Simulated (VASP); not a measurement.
Set up this calculation in VASP 6.6.1, as the native input.

| Quantity | Value |
| --- | --- |
| Task | single point |
| Functional | LDA |
| Potentials or basis | VASP PAW LDA potentials, release 64 (Sb, Pb_d) |
| Cutoff | 500 eV |
| k mesh | 9 × 9 × 6 |
| Occupations | gaussian, width 0.15 eV |
| Spin | no spin polarisation |
| Dipole correction | no |
| Further INCAR settings | ALGO = Normal; EDIFF = 1e-06; NBANDS = 16 |

The structure of SbPb lies in POSCAR:

```
SbPb
1.0
    1.8791057021     -2.4801599593      0.0000000000
    1.8791057021      2.4801599593      0.0000000000
    0.0000000000      0.0000000000      5.1885663784
Sb Pb
1 1
Direct
    0.5000000000      0.5000000000      0.5000000000
    0.0000000000      0.0000000000      0.0000000000
```

The input as run:

INCAR

```
  PREC = Accurate
  ENCUT = 500
  EDIFF = 1E-6
  ISMEAR = 0
  SIGMA = 0.15
  LREAL = F
  LASPH = T
  NELM = 120
  ALGO = Normal
  ISIF = 2
  LWAVE = F
  LCHARG = F
  GGA = CA
  NBANDS = 16
  GGA_COMPAT = F
```

KPOINTS

```
regular mesh
0
Gamma
  9 9 6
```

Potentials or basis: VASP PAW LDA potentials, release 64 (Sb, Pb_d).

Command:

```bash
$ cat potpaw_LDA.64/Sb/POTCAR potpaw_LDA.64/Pb_d/POTCAR > POTCAR
$ mpirun -np 1 vasp_std > vasp.out
```

It gave:

```json
{
  "Pressure": "10.2 GPa",
  "Band gap on the k mesh": "zero (an odd number of electrons rules out a gap without spin polarisation)"
}
```

Caveat: the cell stands under pressure; spin-orbit coupling is left out, which moves the levels of the heavy elements; an odd number of electrons without spin polarisation forces a metal; a magnetic or distorted state may lie lower.

Wall time 16 s on 1 thread of Intel(R) Xeon(R) 6975P-C (Granite Rapids) (shared host), peak memory 0.2 GiB.
